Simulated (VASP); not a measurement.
# CrB3S2 (P6/mmm) in VASP: relaxation of cell and atoms with PBE

Aim: the relaxation of cell and atoms of CrB3S2 with PBE.

Everything below comes from runs of VASP 6.6.1. Logs are shortened: lines on timing, memory, paths and dates and some standing lists are left out, and cuts for length are marked.

## (1) The cell of the first run

Symmetry: P6/mmm, No. 191, hexagonal system. The conventional cell has a = 4.169 Å, b = 4.169 Å, c = 7.177 Å, α = 90.00°, β = 90.00°, γ = 120.00°. Cr (site symmetry 6/mmm) has 2 B at 2.01 Å and 6 S at 2.41 Å within 2.7 Å. B (site symmetry 6/mmm) has 2 B at 1.58 Å within 2.1 Å. B (site symmetry 6mm) has 1 B at 1.58 Å and 1 Cr at 2.01 Å within 2.1 Å. Within 3.2 Å of S (site symmetry -6m2) lie 3 S at 2.41 Å and 3 Cr at 2.41 Å and 6 B at 3.14 Å.

## (2) Relaxation of cell and atoms, PBE

File INCAR:

```
SYSTEM = CrB3S2
  ALGO = Normal
  EDIFF = 1E-6
  EDIFFG = -0.01
  ENCUT = 600
  GGA = PE
  IBRION = 2
  ISIF = 3
  ISMEAR = 0
  LASPH = .TRUE.
  LCHARG = .FALSE.
  LREAL = .FALSE.
  LWAVE = .FALSE.
  NELM = 60
  NSW = 100
  PREC = Accurate
  SIGMA = 0.1
```

File KPOINTS:

```
k-points
0
G
  12 12 6
  0 0 0
```

File POSCAR:

```
CrB3S2
1.0
    4.1688816521      0.0000000000      0.0000000000
   -2.0844408261      3.6103574161      0.0000000000
    0.0000000000      0.0000000000      7.1773073501
Cr B S
1 3 2
Direct
    0.0000000000      0.0000000000      0.5000000000
    0.0000000000      0.0000000000      0.0000000000
    0.0000000000      0.0000000000      0.7803332799
    0.0000000000      0.0000000000      0.2196667201
    0.3333333333      0.6666666667      0.5000000000
    0.6666666667      0.3333333333      0.5000000000
```

Potentials or basis: VASP PAW PBE potentials, release 64 (Cr_pv, B, S).

Started as:

```bash
> cat potpaw_PBE.64/Cr_pv/POTCAR potpaw_PBE.64/B/POTCAR potpaw_PBE.64/S/POTCAR > POTCAR
> mpirun -np 1 vasp_std > vasp.out
```

OUTCAR:

```text
SYSTEM = CrB3S2
   EDIFF = 1E-6
   EDIFFG = -0.01
   ENCUT = 600
   GGA = PE
   IBRION = 2
   ISIF = 3
   ISMEAR = 0
   LASPH = .TRUE.
   LREAL = .FALSE.
   NELM = 60
   NSW = 100
   PREC = Accurate

 ion  position               nearest neighbor table
   1  0.000  0.000  0.500-   3 2.01   4 2.01   5 2.41   6 2.41   6 2.41   5 2.41   6 2.41   5 2.41

   2  0.000  0.000  0.000-   3 1.58   4 1.58
   3  0.000  0.000  0.780-   2 1.58   1 2.01
   4  0.000  0.000  0.220-   2 1.58   1 2.01
   5  0.333  0.667  0.500-   6 2.41   6 2.41   1 2.41   1 2.41   1 2.41   6 2.41
   6  0.667  0.333  0.500-   5 2.41   5 2.41   1 2.41   1 2.41   1 2.41   5 2.41

  LATTYP: Found a hexagonal cell.
 ALAT       =     4.1688816521
 C/A-ratio  =     1.7216385470

  Lattice vectors:

 A1 = (   4.1688816521,   0.0000000000,   0.0000000000)
 A2 = (  -2.0844408261,   3.6103574161,   0.0000000000)
 A3 = (   0.0000000000,   0.0000000000,   7.1773073501)

Analysis of symmetry for initial positions (statically):
=====================================================================
 Subroutine PRICEL returns:
 Original cell was already a primitive cell.

 Routine SETGRP: Setting up the symmetry group for a
 hexagonal supercell.

 Subroutine GETGRP returns: Found 24 space group operations
 (whereof 24 operations were pure point group operations)
 out of a pool of 24 trial point group operations.

The static configuration has the point symmetry D_6h.

Analysis of symmetry for dynamics (positions and initial velocities):
=====================================================================
 Subroutine PRICEL returns:
 Original cell was already a primitive cell.

 Routine SETGRP: Setting up the symmetry group for a
 hexagonal supercell.

 Subroutine GETGRP returns: Found 24 space group operations
 (whereof 24 operations were pure point group operations)
 out of a pool of 24 trial point group operations.

The dynamic configuration has the point symmetry D_6h.

 Subroutine INISYM returns: Found 24 space group operations
 (whereof 24 operations are pure point group operations),
 and found     1 'primitive' translations

----------------------------------------------------------------------------------------

                                     Primitive cell

  volume of cell :     108.0267

  direct lattice vectors                    reciprocal lattice vectors
     4.168881652  0.000000000  0.000000000     0.239872485  0.138490444  0.000000000
    -2.084440826  3.610357416  0.000000000     0.000000000  0.276980887  0.000000000
     0.000000000  0.000000000  7.177307350     0.000000000  0.000000000  0.139328017

  length of vectors
     4.168881652  4.168881652  7.177307350     0.276980887  0.276980887  0.139328017

  position of ions in fractional coordinates (direct lattice)
     0.000000000  0.000000000  0.500000000
     0.000000000  0.000000000  0.000000000
     0.000000000  0.000000000  0.780333280
     0.000000000  0.000000000  0.219666720
     0.333333333  0.666666667  0.500000000
     0.666666667  0.333333333  0.500000000

  ion indices of the primitive-cell ions
   primitive index   ion index
                 1           1
                 2           2
                 3           3
                 4           4
                 5           5
                 6           6

----------------------------------------------------------------------------------------

 KPOINTS: k-points

Automatic generation of k-mesh.
 Grid dimensions read from file:
 generate k-points for:   12   12    6

 Generating k-lattice:

  Cartesian coordinates                     Fractional coordinates (reciprocal lattice)
     0.019989374  0.011540870  0.000000000     0.083333333 -0.000000000  0.000000000
     0.000000000  0.023081741  0.000000000     0.000000000  0.083333333  0.000000000
     0.000000000  0.000000000  0.023221336     0.000000000  0.000000000  0.166666667

  Length of vectors
     0.023081741  0.023081741  0.023221336

  Shift w.r.t. Gamma in fractional coordinates (k-lattice)
     0.000000000  0.000000000  0.000000000

 Subroutine IBZKPT returns following result:
 ===========================================

 Found     76 irreducible k-points:

 Following reciprocal coordinates:
            Coordinates               Weight
  0.000000  0.000000  0.000000      1.000000
  0.083333  0.000000  0.000000      6.000000
  0.166667  0.000000  0.000000      6.000000
  0.250000 -0.000000  0.000000      6.000000
  0.333333  0.000000  0.000000      6.000000
  0.416667 -0.000000  0.000000      6.000000
[... 16 lines left out ...]
  0.250000 -0.000000  0.166667     12.000000
  0.333333  0.000000  0.166667     12.000000
 [... further k-points ...]
   k-points           NKPTS =     76   k-points in BZ     NKDIM =     76   number of bands    NBANDS=     20
   number of dos      NEDOS =    301   number of ions     NIONS =      6
   total plane-waves  NPLWV =  77760
   dimension x,y,z NGX =    36 NGY =   36 NGZ =   60
   dimension x,y,z NGXF=    72 NGYF=   72 NGZF=  120
   ions per type =               1   3   2
   NGX,Y,Z   is equivalent  to a cutoff of  14.36, 14.36, 13.90 a.u.
   NGXF,Y,Z  is equivalent  to a cutoff of  28.71, 28.71, 27.80 a.u.
 SYSTEM =  CrB3S2
   PREC   = accura    normal or accurate (medium, high low for compatibility)
   ISTART =      0    job   : 0-new  1-cont  2-samecut
   ICHARG =      2    charge: 1-file 2-atom 10-const
   ISPIN  =      1    spin polarized calculation?
   LNONCOLLINEAR =      F non collinear calculations
   LSORBIT =      F    spin-orbit coupling
   LASPH  =      T    aspherical Exc in radial PAW
   ENCUT  =  600.0 eV  44.10 Ry    6.64 a.u.   8.33  8.33 14.33*2*pi/ulx,y,z
   NELM   =     60;   NELMIN=  2; NELMDL= -5     # of ELM steps
   EDIFF  = 0.1E-05   stopping-criterion for ELM
   LREAL  =      F    real-space projection
   EDIFFG = -.1E-01   stopping-criterion for IOM
   NSW    =    100    number of steps for IOM
   IBRION =      2    ionic relax: 0-MD 1-quasi-New 2-CG
   NFREE  =      1    steps in history (QN), initial steepest desc. (CG)
   ISIF   =      3    stress and relaxation
   ISYM   =      2    0-nonsym 1-usesym 2-fastsym
   POTIM  = 0.5000    time-step for ionic-motion
   TEBEG  =    0.0;   TEEND  =   0.0 temperature during run
   PSTRESS=    0.0 pullay stress
   NELECT =      33.0000    total number of electrons
   NUPDOWN=      -1.0000    fix difference up-down
   EMIN   =  10.00;   EMAX   =-10.00  energy-range for DOS
   EFERMI =   0.00;   METHOD = LEGACY
   ISMEAR =     0;   SIGMA  =   0.10  broadening in eV -4-tet -1-fermi 0-gaus
   EFERMI_NEDOS =   21; number of points for ismear=-14 and -15
   IALGO  =     38    algorithm
   IMIX   =      4    mixing-type and parameters
     AMIX     =   0.40;   BMIX     =  1.00
     AMIX_MAG =   1.60;   BMIX_MAG =  1.00
  volume/ion in A,a.u.               =      18.00       121.50
  Fermi-wavevector in a.u.,A,eV,Ry     =   1.102560  2.083537 16.539777  1.215639
  Thomas-Fermi vector in A             =   2.239005
   LORBIT       =      0    0 simple, 1 ext, 2 COOP (PROOUT), +10 PAW based schemes
   GGA     = PE    functional components
   LHFCALC =     F    Hartree Fock is set to
   AEXX    =    0.0000 exact exchange contribution
   IVDW    =     0    specifies the selected vdW correction
   LEPSILON=     F    determine dielectric tensor
   LRPA    =     F    only Hartree local field effects (RPA)
 conjugate gradient relaxation of ions
 non-spin polarized calculation
 Gauss-broadening in eV      SIGMA  =   0.10
  energy-cutoff  :      600.00
  volume of cell :      108.03
 maximum number of plane-waves:      3632
 NGX is ok and might be reduce to    36
   NGX = 17   NGY = 17   NGZ = 29

--------------------------------------- Ionic step        1  -------------------------------------------

 number of electron      32.9999994 magnetization

 Free energy of the ion-electron system (eV)
  ---------------------------------------------------
  ext. energy  EPLUGINS =         0.00000000
  ---------------------------------------------------
  free energy    TOTEN  =       -30.80849623 eV

  energy without entropy =      -30.79173044  energy(sigma->0) =      -30.80011333

------------------------ aborting loop because EDIFF is reached ----------------------------------------

  FORCE on cell =-STRESS in cart. coord.  units (eV):
  Direction    XX          YY          ZZ          XY          YZ          ZX
  --------------------------------------------------------------------------------------
  -------------------------------------------------------------------------------------
  Total       -0.4172867     -0.4172867      0.1195337      0.0000000      0.0000000     -0.0000000
  in kB       -6.1889051     -6.1889051      1.7728397      0.0000000      0.0000000     -0.0000000
  external PRESSURE =      -3.5349901 kB  Pullay stress =       0.0000000 kB

 VOLUME and BASIS-vectors are now :
 -----------------------------------------------------------------------------
  energy-cutoff  :      600.00
  volume of cell :      108.03
      direct lattice vectors                 reciprocal lattice vectors
     4.168881652  0.000000000  0.000000000     0.239872485  0.138490444  0.000000000
    -2.084440826  3.610357416  0.000000000     0.000000000  0.276980887  0.000000000
     0.000000000  0.000000000  7.177307350     0.000000000  0.000000000  0.139328017
[... 121 lines left out ...]
 POSITION                                       TOTAL-FORCE (eV/Angst)
 -----------------------------------------------------------------------------------
      2.07815      3.59946      3.59019         0.000000      0.000000      0.000000
      2.07815      3.59946     -0.00000         0.000000      0.000000      0.000000
      2.07815      3.59946      5.60254        -0.000000     -0.000000     -0.017278
      0.00000      0.00000      1.57783         0.000000      0.000000      0.017278
     -0.00000      2.39964      3.59019        -0.000000      0.000000     -0.000000
      2.07815      1.19982      3.59019         0.000000     -0.000000      0.000000
 -----------------------------------------------------------------------------------
    total drift:                               -0.000000      0.000000      0.000000

  FREE ENERGIE OF THE ION-ELECTRON SYSTEM (eV)
  ---------------------------------------------------
  free  energy   TOTEN  =       -30.8097519640 eV

  energy  without entropy=      -30.7936677331  energy(sigma->0) =      -30.80170985

--------------------------------------- Ionic step        5  -------------------------------------------

 number of electron      32.9999996 magnetization

 Free energy of the ion-electron system (eV)
  ---------------------------------------------------
  ext. energy  EPLUGINS =         0.00000000
  ---------------------------------------------------
  free energy    TOTEN  =       -30.80976464 eV

  energy without entropy =      -30.79366444  energy(sigma->0) =      -30.80171454

 E-fermi :   2.5360     XC(G=0):  -8.8965

 val. band max:        2.5346051629   @ k =   0.4167   0.0833   0.0000
 cond. band min:       2.5580207047   @ k =   0.1667   0.0000   0.0000
 fundamental gap:      0.0234155418
 Fermi energy:         2.5359674745

 k-point     1 :       0.0000    0.0000    0.0000
  band No.  band energies     occupation
      1     -40.7396      2.00000
      2     -40.7396      2.00000
      3     -40.6025      2.00000
      4     -13.7918      2.00000
      5      -7.0530      2.00000
      6      -5.6134      2.00000
[... 12 lines left out ...]
     19       3.4999      0.00000
     20       4.3657      0.00000
[... 507 lines left out ...]
 k-point    24 :       0.3333    0.0000    0.1667
  band No.  band energies     occupation
      1     -40.7445      2.00000
      2     -40.7407      2.00000
      3     -40.6022      2.00000
      4     -12.8077      2.00000
      5      -9.8108      2.00000
      6      -5.3928      2.00000
[... 12 lines left out ...]
     19       3.3979      0.00000
     20       4.4765      0.00000

 [... further k-points ...]

------------------------ aborting loop because EDIFF is reached ----------------------------------------

  FORCE on cell =-STRESS in cart. coord.  units (eV):
  Direction    XX          YY          ZZ          XY          YZ          ZX
  --------------------------------------------------------------------------------------
  -------------------------------------------------------------------------------------
  Total       -0.0108716     -0.0108716      0.0233559      0.0000000      0.0000000      0.0000000
  in kB       -0.1620962     -0.1620962      0.3482377      0.0000000      0.0000000      0.0000000
  external PRESSURE =       0.0080151 kB  Pullay stress =       0.0000000 kB

 VOLUME and BASIS-vectors are now :
 -----------------------------------------------------------------------------
  energy-cutoff  :      600.00
  volume of cell :      107.46
      direct lattice vectors                 reciprocal lattice vectors
     4.156749110  0.000000000 -0.000000000     0.240572614  0.138894664 -0.000000000
    -2.078374555  3.599850327 -0.000000000    -0.000000000  0.277789327 -0.000000000
     0.000000000  0.000000000  7.181132385     0.000000000  0.000000000  0.139253804

 POSITION                                       TOTAL-FORCE (eV/Angst)
 -----------------------------------------------------------------------------------
      0.00000      0.00000      3.59057        -0.000000     -0.000000     -0.000000
      0.00000      0.00000      7.18113        -0.000000     -0.000000     -0.000000
      0.00000      0.00000      5.60271        -0.000000     -0.000000     -0.002249
      2.07837      3.59985      1.57842         0.000000      0.000000      0.002249
     -0.00000      2.39990      3.59057         0.000000     -0.000000     -0.000000
      2.07837      1.19995      3.59057        -0.000000      0.000000      0.000000
 -----------------------------------------------------------------------------------
    total drift:                               -0.000000      0.000000     -0.000000

  FREE ENERGIE OF THE ION-ELECTRON SYSTEM (eV)
  ---------------------------------------------------
  free  energy   TOTEN  =       -30.8097646378 eV

  energy  without entropy=      -30.7936644353  energy(sigma->0) =      -30.80171454

 reached required accuracy - stopping structural energy minimisation
```

Wall time 16 min (1 thread of Oxide Virtual Turin-like, shared host); peak memory 0.39 GiB.

What came out:

```
Free energy                            : -30.8098 eV
Relaxed volume                         : 17.91 Å³/atom
Relaxed cell                           : a = 4.157 Å, b = 4.157 Å, c = 7.181 Å, α = 90.00°, β = 90.00°, γ = 120.00°
Space group after relaxing (to 0.05 Å) : P6/mmm (No. 191)
Energy gained by relaxing              : 0.2 meV/atom
Ionic steps                            : 5
Pressure after relaxing                : 0.0 GPa
```

Forces on the atoms (eV/Å):
```
Cr   0.000  0.000  0.000
B    0.000  0.000  0.000
B    0.000  0.000 -0.002
B    0.000  0.000  0.002
S    0.000  0.000  0.000
S    0.000  0.000  0.000
```

Step by step:
```csv
step,energy change (eV),largest force (eV/Å),pressure (GPa),volume (Å³)
1,0.0000,0.0489,-0.35,108.03
2,-0.0012,0.0521,0.01,107.41
3,-0.0012,0.0306,-0.05,107.53
4,-0.0013,0.0173,0.01,107.42
5,-0.0013,0.0022,0.00,107.46
```

Final structure:
```
CELL_PARAMETERS angstrom
4.15675 0.00000 0.00000
-2.07837 3.59985 0.00000
0.00000 0.00000 7.18113
ATOMIC_POSITIONS crystal
Cr 0.00000 0.00000 0.50000
B 0.00000 0.00000 0.00000
B 0.00000 0.00000 0.78020
B 0.00000 0.00000 0.21980
S 0.33333 0.66667 0.50000
S 0.66667 0.33333 0.50000
```

Levels at points of the mesh, in eV from the Fermi level:
| k point | band 12 | band 13 | band 14 | band 15 | band 16 | band 17 | band 18 | band 19 | band 20 |
| --- | --- | --- | --- | --- | --- | --- | --- | --- | --- |
| (0.00, 0.00, 0.00) | -1.86 | -1.86 | -1.08 | -1.08 | 0.25 | 0.72 | 0.72 | 0.96 | 1.83 |
| (0.50, 0.00, 0.00) | -2.35 | -2.26 | -1.37 | -1.30 | -0.03 | 0.06 | 0.42 | 0.86 | 0.91 |
| (0.00, 0.00, 0.50) | -1.78 | -1.78 | -1.30 | -1.30 | 0.25 | 0.40 | 1.10 | 1.10 | 1.83 |
| (0.50, 0.00, 0.50) | -2.82 | -2.26 | -1.61 | -0.49 | -0.49 | 0.42 | 0.79 | 0.84 | 0.88 |

Caveat: the run has no spin polarisation. With open d or f shells a metallic result of PBE can be an artefact of self-interaction; +U or a hybrid may open a gap.
